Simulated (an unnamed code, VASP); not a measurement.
**Two plane-wave programs on SiGe**

Contents of INCAR:

```
  PREC = Accurate
  ENCUT = 410
  EDIFF = 1E-6
  ISMEAR = 0
  SIGMA = 0.1
  LREAL = False
  LASPH = True
  NELM = 120
  ALGO = Normal
  ISIF = 2
  LWAVE = False
  LCHARG = True
  LDIPOL = True
  IDIPOL = 3
  DIPOL = 0.5 0.5 0.366
  GGA = PE
  IVDW = 12
  LELF = True
  LVHAR = True
  LVACPOTAV = True
  NBANDS = 26
  GGA_COMPAT = False
  NELMDL = -8
```

KPOINTS

```
Automatic mesh
0
Gamma
  9 9 1
```

File POSCAR:

```
SiGe
1.0
    3.9205605378      0.0000000000      0.0000000000
   -1.9602802689      3.3953050228      0.0000000000
    0.0000000000      0.0000000000     18.6764415326
Si Ge
2 2
Direct
    0.3333333333      0.6666666667      0.2724405909
    0.3333333333      1.0000000000      0.4913377913
    0.6666666667      0.3333333333      0.2409452567
    0.6666666667      0.6666666667      0.4598424572
```

Input for the unnamed code:

```yaml
crystal:
  lattice:
    - [3.9205605378, 0.0, 0.0]
    - [-1.9602802689, 3.3953050228, 0.0]
    - [0.0, 0.0, 18.6764415326]
  atoms:
    - { symbol: Si, position: [0.3333333333, 0.6666666667, 0.2724405909] }
    - { symbol: Ge, position: [0.6666666667, 0.3333333333, 0.2409452567] }
    - { symbol: Si, position: [0.3333333333, 1.0, 0.4913377913] }
    - { symbol: Ge, position: [0.6666666667, 0.6666666667, 0.4598424572] }
basis:
  ecutwfc: 420
kpoints:
  mp_grid: { grid: [9, 9, 1] }
hamiltonian:
  xc: pbe
  dispersion: d3bj
scf:
  occupations: { method: gaussian, width: 0.1 }
output:
  forces: true
  eigenvalues: true
efield:
  axis: 3
  dipole_correction: true
  ramp_width: 0.04
```

Alike in both runs: task single point; functional PBE; dispersion D3(BJ); k mesh 9 × 9 × 1; occupations gaussian, width 0.1 eV; no spin polarisation.

|  | VASP | unnamed code |
| --- | --- | --- |
| version | VASP 6.6.1 | unnamed code |
| potentials or method | VASP PAW PBE potentials, release 64 (Si, Ge_d), cutoff 410 eV | scalar-relativistic, plane waves, PAW |
| valence electrons in the cell | 36 | 36 |

The unnamed code gave:

* gap on the k mesh at the Fermi level (eV): 0.32
* least direct gap on the mesh (eV): 0.46
* rms of the force components (eV/Å): 0.110

Task: What did VASP give for the same quantities?

Result: gap on the k mesh at the Fermi level (eV): 0.32; least direct gap on the mesh (eV): 0.46; rms of the force components (eV/Å): 0.106.

How long it took:

|  | unnamed code | VASP |
| --- | --- | --- |
| wall time | 23 s | not given |
| run on | 1 thread | 1 core |
| processor | Arm Neoverse V1 | Intel Xeon Platinum 8488C (Sapphire Rapids) |
| launch command | `dft run input.yaml --threads 1 --pin off --max-ram 3072MiB --backend cpu --events-out ev --progress --plain --runs-dir out` | `mpirun -np 1 vasp_std > vasp.out` |

Each time is that of a single run on a host shared with other jobs, which can slow it. A time includes anything else that the run computed. The unnamed code was a development build. These times show the scale of the cost.
